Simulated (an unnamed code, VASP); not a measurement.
MgO in VASP and in the unnamed code

```
CELL_PARAMETERS angstrom
3.30187 0.00000 0.00000
-1.65093 2.85950 0.00000
0.00000 0.00000 28.00000
ATOMIC_POSITIONS crystal
Mg 0.33333 0.66667 0.50000
O 0.66667 0.33333 0.50000
```

Alike in both runs: functional PBE; k mesh 6 × 6 × 1; occupations gaussian, width 0.1 eV; no spin polarisation.

The unnamed code relaxed the structure, and its values are those at the end. VASP's run is a single point on that final structure, the one shown.

|  | VASP | unnamed code |
| --- | --- | --- |
| version | VASP 6.6.1 | unnamed code |
| potentials or method | VASP PAW PBE potentials, release 64 (Mg, O), cutoff 520 eV | scalar-relativistic, plane waves, PAW |
| valence electrons in the cell | 8 | 16 |

```csv
,VASP,unnamed code,unnamed code less VASP
gap on the k mesh at the Fermi level (eV),3.37,3.38,+0.012
least direct gap on the mesh (eV),3.70,3.70,+0.004
```

With one functional, cell and mesh, what is left measures potentials, basis and numerics. VASP's potentials hold 8 valence electrons a cell and the unnamed code's 16, so a difference there can come from the potentials and not from the codes.

Time and hardware:

|  | VASP | unnamed code |
| --- | --- | --- |
| wall time | not given | 25 s |
| run on | 1 core | 1 thread |
| processor | Intel Xeon Platinum 8259CL (Skylake/Cascade Lake) | Arm Neoverse V1 |
| launch command | `mpirun -np 1 vasp_std > vasp.out` | `dft run input.yaml --threads 1 --pin off --max-ram 3072MiB --backend cpu --events-out ev --progress --plain --runs-dir out` |

Each time is that of a single run on a shared host, so it is rough. The unnamed code's time covers its whole relaxation, of 8 steps. The unnamed code was a development build. These times show the scale of the cost.
